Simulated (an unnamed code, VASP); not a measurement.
One calculation of Ta, two programs

```
Ta
1.0
     2.90094    0.00000    0.00000
    -1.45047    2.51228    0.00000
     0.00000    0.00000    5.14291
Ta
2
Direct
  0.33333 0.66667 0.25000
  0.66667 0.33333 0.75000
```

Alike in both runs: functional PBE; k mesh 15 × 15 × 8; occupations fermi-dirac, width 0.08 eV; no spin polarisation.

The unnamed code relaxed the structure, and its values are those at the end. VASP's run is a single point on that final structure, the one shown.

|  | VASP | unnamed code |
| --- | --- | --- |
| version | VASP 6.6.1 | unnamed code |
| potentials or method | VASP PAW PBE potentials, release 64 (Ta_pv) | PAW with the unnamed code's default frozen-core files, scalar-relativistic |
| plane-wave cutoff (eV) | 520 | 420 |
| valence electrons in the cell | 22 | 26 |

```csv
,VASP,unnamed code,unnamed code less VASP
pressure (GPa),0.1,0.0,-0.06
```

VASP's potentials hold 22 valence electrons a cell and the unnamed code's 26, so a difference there can come from the potentials and not from the codes.

Neither program's run includes spin-orbit coupling.

Run times:

- unnamed code: 15 s of wall time on 1 thread of an Intel Xeon 6975P-C (Granite Rapids), started by `dft run input.yaml --threads 1 --pin off --max-ram 2048MiB --backend cpu --events-out ev --progress --plain --runs-dir out`.

Each time is that of a single run on a shared host, so it is rough. The unnamed code's time covers its whole relaxation, of 8 steps. The unnamed code was a development build. These times show the scale of the cost.
